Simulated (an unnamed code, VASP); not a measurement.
# Two plane-wave programs on GaAs

```
As Ga
1.0
     4.06260    0.00000    0.00000
     0.00000    4.06260    0.00000
     0.00000    0.00000   28.71289
As Ga
3 3
Direct
  0.00072 0.50000 0.26110
  0.50069 0.00000 0.36250
  0.00073 0.50000 0.46316
  0.50072 0.50000 0.31008
  0.00069 0.00000 0.41084
  0.50075 0.50000 0.51239
```

Alike in both runs: task single point; functional PBE; k mesh 9 × 9 × 1; occupations gaussian, width 0.1 eV; no spin polarisation.

|  | VASP | unnamed code |
| --- | --- | --- |
| version | VASP 6.6.1 | unnamed code |
| potentials or method | VASP PAW PBE potentials, release 64 (As, Ga_d) | scalar-relativistic, plane waves, PAW |
| plane-wave cutoff (eV) | 520 | 420 |
| valence electrons in the cell | 54 | 84 |

The unnamed code gave:

```
gap on the k mesh at the Fermi level (eV) : none
rms of the force components (eV/Å)        : 0.116
```

Question: Estimate VASP's values.

Answer: gap on the k mesh at the Fermi level (eV): none; rms of the force components (eV/Å): 0.121.

A gap of «none» marks a metal or a gap that the smearing closes. The functional is the same, so the differences come from potentials, cutoffs and numerics. VASP's potentials hold 54 valence electrons a cell and the unnamed code's 84, so a difference there can come from the potentials and not from the codes. The unnamed code's warnings: xc potential rough in thin density.

Run times:

|  | VASP | unnamed code |
| --- | --- | --- |
| wall time | not given | 18 s |
| run on | 1 core | 4 threads |
| processor | Intel Xeon Platinum 8488C (Sapphire Rapids) | Arm Neoverse V2 |
| launch command | `mpirun -np 1 vasp_std > vasp.out` | `dft run input.yaml --threads 4 --pin off --max-ram 10240MiB --backend cpu --events-out ev --progress --plain --runs-dir out` |

Each run was timed once on a shared host, so it is rough. A time includes anything else that the run computed. The unnamed code was a development build.
